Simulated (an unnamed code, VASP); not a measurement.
**One calculation of Ge, two programs**

```xyz
2
Lattice="0.0000 2.8571 2.8288 2.8005 0.0000 2.8288 2.8005 2.8571 0.0000" Properties=species:S:1:pos:R:3 pbc="T T T"
Ge    2.8005    2.8571    2.8288
Ge    4.2007    4.2856    4.2432
```

Change from the starting cell: strain -0.0100 x Voigt [1, -1, 0, 0, 0, 0], atoms carried along.

Alike in both runs: task single point; functional r2SCAN; k mesh 10 × 10 × 10; occupations gaussian, width 0.05 eV; no spin polarisation.

|  | VASP | unnamed code |
| --- | --- | --- |
| version | VASP 6.6.1 | unnamed code |
| potentials or method | VASP PAW PBE potentials, release 64 (Ge_d) | scalar-relativistic, plane waves, PAW |
| plane-wave cutoff (eV) | 520 | 500 |
| valence electrons in the cell | 28 | 28 |

```tsv
	VASP	unnamed code	unnamed code less VASP
gap on the k mesh at the Fermi level (eV)	0.32	0.36	+0.040
least direct gap on the mesh (eV)	0.32	0.36	+0.040
pressure (GPa)	0.7	0.7	-0.06
traceless stress, the component that is largest in VASP (GPa)	-0.85	-0.85	-0.001
```

VASP's potentials were made for PBE, not for r2SCAN. The functional is the same, so the differences come from potentials, cutoffs and numerics.

Cost of the runs:

|  | VASP | unnamed code |
| --- | --- | --- |
| wall time | not given | 6.3 s |
| run on | 1 core | 1 thread |
| processor | Intel Xeon 6975P-C (Granite Rapids) | Intel Xeon 6975P-C (Granite Rapids) |
| launch command | `mpirun -np 1 vasp_std > vasp.out` | `dft run input.yaml --threads 1 --pin off --max-ram 2560MiB --backend cpu --events-out ev --progress --plain --runs-dir out` |

Each run was timed once on a shared host, so it is rough. A time includes anything else that the run computed. The unnamed code was a development build. These times show the scale of the cost.
